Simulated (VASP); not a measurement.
# Li2IF (R-3m) in VASP: notebook

Aim: see how the results for Li2IF move with the level of theory and the settings. Levels: r2SCAN, PBE. Tasks: single point.

Everything below comes from runs of VASP 6.6.1. Logs are shortened: lines on timing, memory, paths and dates and some standing lists are left out, and cuts for length are marked.

## (1) The cell of the first run

Symmetry: R-3m, No. 166, trigonal system. The conventional cell has a = 3.734 Å, b = 3.734 Å, c = 17.002 Å, α = 90.00°, β = 90.00°, γ = 120.00°. Within 3.2 Å of F (site symmetry -3m) lie 6 Li at 2.39 Å. Within 3.9 Å of I (site symmetry -3m) lie 8 Li at 2.80 to 3.88 Å and 6 F at 3.56 Å and 6 I at 3.73 Å. Li (site symmetry 3m) has 3 F at 2.39 Å and 3 I at 2.80 Å and 3 Li at 3.00 Å within 3.2 Å.

## (2) Single point, r2SCAN (17.11 Å³/atom)

Input file POSCAR:

```
Li2IF
1.0
    1.8669027259      1.0778567913      5.6673405223
   -1.8669027259      1.0778567913      5.6673405223
    0.0000000000     -2.1557135827      5.6673405223
F I Li
1 1 2
Direct
    1.0000000000      0.0000000000      0.0000000000
    0.5000000000      0.5000000000      0.5000000000
    0.2720042945      0.2720042945      0.2720042945
    0.7279957055      0.7279957055      0.7279957055
```

Input file INCAR.step1:

```
  ALGO = Normal
  EDIFF = 1E-4
  ENCUT = 520
  GGA = PE
  ISMEAR = 0
  LASPH = T
  LCHARG = F
  LREAL = F
  LWAVE = T
  NBANDS = 18
  NELM = 100
  PREC = Accurate
  SIGMA = 0.01
```

Input file INCAR.step2:

```
  ALGO = Normal
  EDIFF = 1E-6
  ENCUT = 520
  ISIF = 2
  ISMEAR = 0
  ISTART = 1
  LASPH = T
  LCHARG = F
  LMIXTAU = T
  LREAL = F
  LWAVE = F
  METAGGA = R2SCAN
  NBANDS = 18
  NELM = 100
  PREC = Accurate
  SIGMA = 0.01
```

Input file KPOINTS:

```
k-points
0
Gamma
  6 6 6
```

Potentials or basis: VASP PAW PBE potentials, release 64 (F, I, Li_sv).

Run with:

```bash
> cat potpaw_PBE.64/F/POTCAR potpaw_PBE.64/I/POTCAR potpaw_PBE.64/Li_sv/POTCAR > POTCAR
> cp INCAR.step1 INCAR
> mpirun -np 1 vasp_std > vasp.out
> cp INCAR.step2 INCAR
> mpirun -np 1 vasp_std > vasp.out
```

OUTCAR:

```text
EDIFF = 1E-6
   ENCUT = 520
   ISIF = 2
   ISMEAR = 0
   ISTART = 1
   LASPH = T
   LREAL = F
   METAGGA = R2SCAN
   NELM = 100
   PREC = Accurate

 ion  position               nearest neighbor table
   1  0.000  0.000  0.000-
   2  0.500  0.500  0.500-   3 2.80   4 2.80   3 2.80   3 2.80   4 2.80   4 2.80
   3  0.272  0.272  0.272-   2 2.80   2 2.80   2 2.80
   4  0.728  0.728  0.728-   2 2.80   2 2.80   2 2.80

  LATTYP: Found a trigonal (rhomboedric) cell.
 ALAT       =     6.0634849424
 COS(alpha) =     0.8104041755

  Lattice vectors:

 A1 = (   1.8669027259,   1.0778567913,   5.6673405223)
 A2 = (  -1.8669027259,   1.0778567913,   5.6673405223)
 A3 = (   0.0000000000,  -2.1557135827,   5.6673405223)

Analysis of symmetry for initial positions (statically):
=====================================================================
 Subroutine PRICEL returns:
 Original cell was already a primitive cell.

 Routine SETGRP: Setting up the symmetry group for a
 trigonal (rhombohedral) supercell.

 Subroutine GETGRP returns: Found 12 space group operations
 (whereof 12 operations were pure point group operations)
 out of a pool of 12 trial point group operations.

The static configuration has the point symmetry D_3d.

Analysis of symmetry for dynamics (positions and initial velocities):
=====================================================================
 Subroutine PRICEL returns:
 Original cell was already a primitive cell.

 Routine SETGRP: Setting up the symmetry group for a
 trigonal (rhombohedral) supercell.

 Subroutine GETGRP returns: Found 12 space group operations
 (whereof 12 operations were pure point group operations)
 out of a pool of 12 trial point group operations.

The dynamic configuration has the point symmetry D_3d.

 Subroutine INISYM returns: Found 12 space group operations
 (whereof 12 operations are pure point group operations),
 and found     1 'primitive' translations

----------------------------------------------------------------------------------------

                                     Primitive cell

  volume of cell :      68.4248

  direct lattice vectors                    reciprocal lattice vectors
     1.866902726  1.077856791  5.667340522     0.267823274  0.154627839  0.058816535
    -1.866902726  1.077856791  5.667340522    -0.267823274  0.154627839  0.058816535
     0.000000000 -2.155713583  5.667340522     0.000000000 -0.309255679  0.058816535

  length of vectors
     6.063484942  6.063484942  6.063484942     0.314799078  0.314799078  0.314799078

  position of ions in fractional coordinates (direct lattice)
     0.000000000  0.000000000  0.000000000
     0.500000000  0.500000000  0.500000000
     0.272004295  0.272004295  0.272004295
     0.727995705  0.727995705  0.727995705

  ion indices of the primitive-cell ions
   primitive index   ion index
                 1           1
                 2           2
                 3           3
                 4           4

----------------------------------------------------------------------------------------

 KPOINTS: k-points

Automatic generation of k-mesh.
 Grid dimensions read from file:
 generate k-points for:    6    6    6

 Generating k-lattice:

  Cartesian coordinates                     Fractional coordinates (reciprocal lattice)
     0.044637212  0.025771307  0.009802756     0.166666667  0.000000000  0.000000000
    -0.044637212  0.025771307  0.009802756     0.000000000  0.166666667  0.000000000
     0.000000000 -0.051542613  0.009802756    -0.000000000 -0.000000000  0.166666667

  Length of vectors
     0.052466513  0.052466513  0.052466513

  Shift w.r.t. Gamma in fractional coordinates (k-lattice)
     0.000000000  0.000000000  0.000000000

 Subroutine IBZKPT returns following result:
 ===========================================

 Found     32 irreducible k-points:

 Following reciprocal coordinates:
            Coordinates               Weight
  0.000000  0.000000  0.000000      1.000000
  0.166667  0.000000  0.000000      6.000000
  0.333333  0.000000  0.000000      6.000000
  0.500000 -0.000000  0.000000      3.000000
  0.166667  0.166667  0.000000      6.000000
  0.333333  0.166667  0.000000     12.000000
[... 16 lines left out ...]
  0.500000  0.500000  0.166667      6.000000
 -0.333333  0.500000  0.166667     12.000000
 [... further k-points ...]
   k-points           NKPTS =     32   k-points in BZ     NKDIM =     32   number of bands    NBANDS=     18
   number of dos      NEDOS =    301   number of ions     NIONS =      4
   total plane-waves  NPLWV = 110592
   dimension x,y,z NGX =    48 NGY =   48 NGZ =   48
   dimension x,y,z NGXF=    96 NGYF=   96 NGZF=   96
   ions per type =               1   1   2
   NGX,Y,Z   is equivalent  to a cutoff of  13.16, 13.16, 13.16 a.u.
   NGXF,Y,Z  is equivalent  to a cutoff of  26.32, 26.32, 26.32 a.u.
 SYSTEM =  unknown system
   PREC   = accura    normal or accurate (medium, high low for compatibility)
[... 103 lines left out ...]
      2     -44.4798      2.00000
      3     -20.6858      2.00000
      4      -9.0962      2.00000
      5      -1.7829      2.00000
      6      -1.3128      2.00000
[... 10 lines left out ...]
     17      15.5226      0.00000
     18      15.6438      0.00000

 k-point     5 :       0.1667    0.1667    0.0000
  band No.  band energies     occupation
      1     -44.4867      2.00000
      2     -44.4778      2.00000
      3     -20.7114      2.00000
      4      -9.8949      2.00000
      5      -1.6902      2.00000
      6      -1.2874      2.00000
[... 10 lines left out ...]
     17      13.8963      0.00000
     18      14.7447      0.00000

 k-point     6 :       0.3333    0.1667    0.0000
  band No.  band energies     occupation
      1     -44.4852      2.00000
      2     -44.4785      2.00000
      3     -20.6987      2.00000
      4      -9.5322      2.00000
      5      -1.6533      2.00000
      6      -1.3882      2.00000
[... 10 lines left out ...]
     17      14.5010      0.00000
     18      15.0286      0.00000

 k-point     7 :       0.5000    0.1667    0.0000
  band No.  band energies     occupation
      1     -44.4830      2.00000
      2     -44.4798      2.00000
      3     -20.6859      2.00000
      4      -9.1015      2.00000
      5      -1.7560      2.00000
      6      -1.4837      2.00000
[... 10 lines left out ...]
     17      14.8607      0.00000
     18      15.5082      0.00000

 k-point     8 :      -0.3333    0.1667   -0.0000
  band No.  band energies     occupation
      1     -44.4830      2.00000
      2     -44.4797      2.00000
      3     -20.6859      2.00000
      4      -9.0993      2.00000
      5      -1.7264      2.00000
      6      -1.5089      2.00000
[... 10 lines left out ...]
     17      14.5587      0.00000
     18      15.8004      0.00000
[... 229 lines left out ...]
     17      13.3916      0.00000
     18      14.2617      0.00000

 k-point    20 :       0.5000    0.3333    0.1667
  band No.  band energies     occupation
      1     -44.4851      2.00000
      2     -44.4786      2.00000
      3     -20.6985      2.00000
      4      -9.5390      2.00000
      5      -1.7169      2.00000
      6      -1.3083      2.00000
[... 10 lines left out ...]
     17      13.7997      0.00000
     18      14.7067      0.00000

 k-point    21 :      -0.3333    0.3333    0.1667
  band No.  band energies     occupation
      1     -44.4830      2.00000
      2     -44.4798      2.00000
      3     -20.6858      2.00000
      4      -9.1000      2.00000
      5      -1.8801      2.00000
      6      -1.5230      2.00000
[... 10 lines left out ...]
     17      14.5654      0.00000
     18      15.0876      0.00000

 k-point    22 :      -0.1667    0.3333    0.1667
  band No.  band energies     occupation
      1     -44.4831      2.00000
      2     -44.4797      2.00000
      3     -20.6860      2.00000
      4      -9.0957      2.00000
      5      -1.8440      2.00000
      6      -1.4932      2.00000
[... 10 lines left out ...]
     17      14.7160      0.00000
     18      14.8970      0.00000

 k-point    23 :       0.5000    0.5000    0.1667
  band No.  band energies     occupation
      1     -44.4845      2.00000
      2     -44.4788      2.00000
      3     -20.6942      2.00000
      4      -9.3963      2.00000
      5      -1.8914      2.00000
      6      -1.3774      2.00000
[... 10 lines left out ...]
     17      14.2245      0.00000
     18      14.9556      0.00000

 k-point    24 :      -0.3333    0.5000    0.1667
  band No.  band energies     occupation
      1     -44.4830      2.00000
      2     -44.4798      2.00000
      3     -20.6858      2.00000
      4      -9.0963      2.00000
      5      -1.9584      2.00000
      6      -1.5939      2.00000
[... 10 lines left out ...]
     17      14.2412      0.00000
     18      15.0422      0.00000

 [... further k-points ...]

------------------------ aborting loop because EDIFF is reached ----------------------------------------

  FORCE on cell =-STRESS in cart. coord.  units (eV):
  Direction    XX          YY          ZZ          XY          YZ          ZX
  --------------------------------------------------------------------------------------
  -------------------------------------------------------------------------------------
  Total        0.3228895      0.3228895      0.2488175      0.0000000     -0.0000000      0.0000000
  in kB        7.5605129      7.5605129      5.8261031      0.0000000     -0.0000000      0.0000000
  external PRESSURE =       6.9823763 kB  Pullay stress =       0.0000000 kB

 VOLUME and BASIS-vectors are now :
 -----------------------------------------------------------------------------
  energy-cutoff  :      520.00
  volume of cell :       68.42
      direct lattice vectors                 reciprocal lattice vectors
     1.866902726  1.077856791  5.667340522     0.267823274  0.154627839  0.058816535
    -1.866902726  1.077856791  5.667340522    -0.267823274  0.154627839  0.058816535
     0.000000000 -2.155713583  5.667340522     0.000000000 -0.309255679  0.058816535

 POSITION                                       TOTAL-FORCE (eV/Angst)
 -----------------------------------------------------------------------------------
      0.00000      0.00000      0.00000         0.000000      0.000000      0.000000
      0.00000     -0.00000      8.50101        -0.000000      0.000000      0.000000
      0.00000     -0.00000      4.62462         0.000000     -0.000000      0.072638
      0.00000     -0.00000     12.37740         0.000000      0.000000     -0.072638
 -----------------------------------------------------------------------------------
    total drift:                                0.000000     -0.000000     -0.000000

  FREE ENERGIE OF THE ION-ELECTRON SYSTEM (eV)
  ---------------------------------------------------
  free  energy   TOTEN  =       -40.1287900732 eV

  energy  without entropy=      -40.1287900732  energy(sigma->0) =      -40.12879007
```

It took 4 min on 1 thread of Intel Xeon Platinum 8488C (Sapphire Rapids), shared host; peak memory 0.37 GiB.

Results:

| Property | Result |
| --- | --- |
| Free energy | -40.1288 eV |
| Largest force | 0.073 eV/Å |
| Band gap on the k mesh | 2.59 eV |

Forces in eV/Å, atoms in the order of the input:
```
F    0.000  0.000  0.000
I    0.000  0.000  0.000
Li   0.000  0.000  0.073
Li   0.000  0.000 -0.073
```

Levels at points of the mesh, in eV from the valence-band top:
| k point | band 6 | band 7 | band 8 | band 9 | band 10 | band 11 | band 12 | band 13 | band 14 | band 15 |
| --- | --- | --- | --- | --- | --- | --- | --- | --- | --- | --- |
| (0.00, 0.00, 0.00) | -4.39 | -4.39 | -2.48 | 0.00 | 0.00 | 2.59 | 6.60 | 7.70 | 7.70 | 10.34 |
| (0.50, 0.00, 0.00) | -4.58 | -4.53 | -4.35 | -2.71 | -1.24 | 5.18 | 5.83 | 6.10 | 6.87 | 7.94 |
| (0.50, 0.50, 0.00) | -5.11 | -4.61 | -3.67 | -2.11 | -1.15 | 4.14 | 5.35 | 6.46 | 7.61 | 8.29 |
| (0.50, 0.50, 0.50) | -4.39 | -4.29 | -3.69 | -0.03 | -0.03 | 4.29 | 6.75 | 7.54 | 8.40 | 8.40 |

Caveat: the cutoff is under 1.25 times the usual one of these potentials, so pressure, stress and relaxed cells hold a basis-set (Pulay) error; the PAW data sets were made with another functional, which shifts forces and pressure a little; spin-orbit coupling is left out, which moves the levels of the heavy elements. A k mesh can miss the band edges.

## (3) Single point, PBE

This run uses another cell than the first one, of 17.64 Å³/atom.

Input file INCAR:

```
  ALGO = Normal
  EDIFF = 1E-7
  ENCUT = 520
  GGA = PE
  ISIF = 2
  ISMEAR = 0
  LASPH = T
  LCHARG = F
  LREAL = F
  LWAVE = F
  NBANDS = 18
  NELM = 60
  PREC = Accurate
  SIGMA = 0.01
```

Input file KPOINTS:

```
k-points
0
Gamma
  8 8 8
```

Input file POSCAR:

```
Li2IF
1.0
    1.8859540695      1.0888560897      5.7251745220
   -1.8859540695      1.0888560897      5.7251745220
    0.0000000000     -2.1777121794      5.7251745220
F I Li
1 1 2
Direct
    1.0000000000      0.0000000000      0.0000000000
    0.5000000000      0.5000000000      0.5000000000
    0.2720042945      0.2720042945      0.2720042945
    0.7279957055      0.7279957055      0.7279957055
```

Potentials or basis: VASP PAW PBE potentials, release 64 (F, I, Li_sv).

Run with:

```bash
> cat potpaw_PBE.64/F/POTCAR potpaw_PBE.64/I/POTCAR potpaw_PBE.64/Li_sv/POTCAR > POTCAR
> mpirun -np 1 vasp_std > vasp.out
```

Wall time 4.8 min (1 thread of Intel Xeon 8481C, shared host); peak memory 0.36 GiB.

The run converged. Its results:

```
Free energy            : -14.2136 eV
Largest force          : 0.009 eV/Å
Band gap on the k mesh : 2.04 eV
```

Forces in eV/Å, atoms in the order of the input:
```
F    0.000  0.000  0.000
I    0.000  0.000  0.000
Li   0.000  0.000 -0.009
Li   0.000  0.000  0.009
```

Levels at points of the mesh, in eV from the valence-band top:
```tsv
k point	band 7	band 8	band 9	band 10	band 11	band 12	band 13	band 14
(0.00, 0.00, 0.00)	-3.97	-2.25	0.00	0.00	2.04	5.58	7.05	7.05
(0.50, 0.00, 0.00)	-4.16	-3.94	-2.51	-1.14	4.60	5.16	5.56	6.08
(0.50, 0.50, 0.00)	-4.19	-3.34	-1.92	-1.06	3.58	4.68	6.02	6.78
(0.50, 0.50, 0.50)	-3.89	-3.49	-0.03	-0.03	3.67	5.76	6.89	7.77
```

Caveat: the cutoff is under 1.25 times the usual one of these potentials, so pressure, stress and relaxed cells hold a basis-set (Pulay) error; spin-orbit coupling is left out, which moves the levels of the heavy elements. A k mesh can miss the band edges.

## (4) Single point, PBE (16.86 Å³/atom)

This run uses another cell than the first one, of 16.86 Å³/atom.

Input file INCAR:

```
PREC = Accurate
ENCUT = 520
EDIFF = 1E-7
ISMEAR = 0
SIGMA = 0.01
LREAL = F
LASPH = T
NELM = 60
ALGO = Normal
ISIF = 2
LWAVE = F
LCHARG = F
GGA = PE
NBANDS = 18
```

Input file KPOINTS:

```
Automatic mesh
0
Gamma
  6 6 6
```

Input file POSCAR:

```
Li2IF
1.0
    1.8472517577      1.0665112995      5.7047729727
   -1.8472517577      1.0665112995      5.7047729727
    0.0000000000     -2.1330225991      5.7047729727
F I Li
1 1 2
Direct
    1.0000000000      0.0000000000      0.0000000000
    0.5000000000      0.5000000000      0.5000000000
    0.2712904828      0.2712904828      0.2712904828
    0.7287095172      0.7287095172      0.7287095172
```

Run with:

```bash
> cat potpaw_PBE.64/F/POTCAR potpaw_PBE.64/I/POTCAR potpaw_PBE.64/Li_sv/POTCAR > POTCAR
> mpirun -np 1 vasp_std > vasp.out
```

It took 3.1 min on 1 thread of Intel Xeon Platinum 8259CL at 2.50GHz (Skylake/Cascade Lake), shared host; peak memory 0.32 GiB.

It converged, with:

* Free energy: -14.1857 eV
* Largest force: 0.087 eV/Å
* Band gap on the k mesh: 1.92 eV

Forces on the atoms (eV/Å):
```
F    0.000  0.000  0.000
I    0.000  0.000  0.000
Li   0.000  0.000  0.087
Li   0.000  0.000 -0.087
```

Levels at points of the mesh, in eV from the valence-band top:
```tsv
k point	band 6	band 7	band 8	band 9	band 10	band 11	band 12	band 13	band 14	band 15
(0.00, 0.00, 0.00)	-4.28	-4.28	-2.53	0.00	0.00	1.92	5.73	7.05	7.05	9.76
(0.50, 0.00, 0.00)	-4.66	-4.48	-4.29	-2.76	-1.27	4.44	5.17	5.35	6.09	7.25
(0.50, 0.50, 0.00)	-5.16	-4.51	-3.71	-2.14	-1.19	3.43	4.58	5.82	6.84	7.54
(0.50, 0.50, 0.50)	-4.28	-4.24	-3.81	-0.03	-0.03	3.54	5.92	6.72	7.73	7.73
```

Caveat: the cutoff is under 1.25 times the usual one of these potentials, so pressure, stress and relaxed cells hold a basis-set (Pulay) error; spin-orbit coupling is left out, which moves the levels of the heavy elements.

## (5) Overview

```csv
level,cell,k mesh,gap on the mesh (eV),largest force (eV/Å)
r2SCAN,"a = 6.063 Å, angles 35.9°, 4 atoms, atomic positions A",6 × 6 × 6,2.59,0.07
PBE,"a = 6.125 Å, angles 35.9°, 4 atoms, atomic positions A",8 × 8 × 8,2.04,0.01
PBE,"a = 6.091 Å, angles 35.3°, 4 atoms, atomic positions B",6 × 6 × 6,1.92,0.09
```

Alike in all rows: task single point; potentials or basis VASP PAW PBE potentials, release 64 (F, I, Li_sv); no spin polarisation; cutoff (eV) 520; smearing gaussian 0.01 eV.

Caveats: the cutoff is under 1.25 times the usual one of these potentials, so pressure, stress and relaxed cells hold a basis-set (Pulay) error; spin-orbit coupling is left out, which moves the levels of the heavy elements; the PAW data sets were made with another functional, which shifts forces and pressure a little (at least some runs).

Absolute energies hang on the potentials; compare differences alone.
